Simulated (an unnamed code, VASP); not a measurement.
NiGe3: VASP beside the unnamed code

```xyz
4
Lattice="3.8246 0.0000 0.0000 0.0000 3.8246 0.0000 0.0000 0.0000 3.8246" Properties=species:S:1:pos:R:3 pbc="T T T"
Ge    0.0000    1.9123    1.9123
Ge    1.9123    0.0000    1.9123
Ge    1.9123    1.9123    0.0000
Ni    0.0000    0.0000    0.0000
```

Alike in both runs: task relaxation of cell and atoms; functional PBE; k mesh 6 × 6 × 6; occupations gaussian, width 0.1 eV; no spin polarisation.

|  | VASP | unnamed code |
| --- | --- | --- |
| version | VASP 6.6.1 | unnamed code |
| potentials or method | VASP PAW PBE potentials, release 64 (Ge_d, Ni), cutoff 600 eV | scalar-relativistic, plane waves, PAW |
| valence electrons in the cell | 52 | 60 |

The unnamed code gave:

```
gap on the k mesh at the Fermi level, each at its own relaxed structure (eV) : none
relaxed volume (Å³/atom)                                                     : 16.39
relaxed cell length with the largest relative difference (Å)                 : 4.033
```

**Question.** What did VASP give for the same quantities?

**Answer.** gap on the k mesh at the Fermi level, each at its own relaxed structure (eV): none; relaxed volume (Å³/atom): 16.48; relaxed cell length with the largest relative difference (Å): 4.040.

A gap of «none» marks a metal or a gap that the smearing closes. VASP's potentials hold 52 valence electrons a cell and the unnamed code's 60, so a difference there can come from the potentials and not from the codes.

Noted on VASP's run: the volume moved by over 15 %.

Time and hardware:

- unnamed code: 12 s of wall time on 1 thread of an Arm Neoverse V1, started by `dft run input.yaml --threads 1 --pin off --max-ram 2560MiB --backend cpu --events-out ev --progress --plain --runs-dir out`.

Each time is that of a single run on a shared host, so it is rough. The unnamed code's time covers its whole relaxation, of 4 steps. The unnamed code was a development build. These times show the scale of the cost.
